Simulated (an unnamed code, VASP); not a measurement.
## Zn: VASP beside the unnamed code

```
Zn
1.0
     2.54959    0.00000    0.00000
    -1.27480    2.20801    0.00000
     0.00000    0.00000    4.86517
Zn
2
Direct
  0.33333 0.66667 0.25000
  0.66667 0.33333 0.75000
```

Alike in both runs: functional LDA; k mesh 15 × 15 × 8; occupations fermi-dirac, width 0.15 eV; no spin polarisation.

The unnamed code relaxed the structure, and its values are those at the end. VASP's run is a single point on that final structure, the one shown.

|  | VASP | unnamed code |
| --- | --- | --- |
| version | VASP 6.6.1 | unnamed code |
| potentials or method | VASP PAW LDA potentials, release 64 (Zn), cutoff 520 eV | scalar-relativistic, plane waves, PAW |
| valence electrons in the cell | 24 | 24 |

|  | VASP | unnamed code | unnamed code less VASP |
| --- | --- | --- | --- |
| gap on the k mesh at the Fermi level (eV) | none | none | - |
| pressure (GPa) | 0.7 | 0.0 | -0.74 |

LDA's correlation is that of Perdew and Zunger in VASP and of Perdew and Wang (1992) in the unnamed code. A gap of «none» marks a metal or a gap that the smearing closes.

Run times:

|  | VASP | unnamed code |
| --- | --- | --- |
| wall time | not given | 5.2 s |
| run on | 1 core | 4 threads |
| processor | Intel Xeon 6975P-C (Granite Rapids) | Intel Xeon Platinum 8375C (Ice Lake) |
| launch command | `mpirun -np 1 vasp_std > vasp.out` | `dft run input.yaml --threads 4 --pin off --max-ram 10240MiB --backend cpu --events-out ev --progress --plain --runs-dir out` |

Each run was timed once on a shared host, so it is rough. The unnamed code's time covers its whole relaxation, of 4 steps. The unnamed code was a development build.
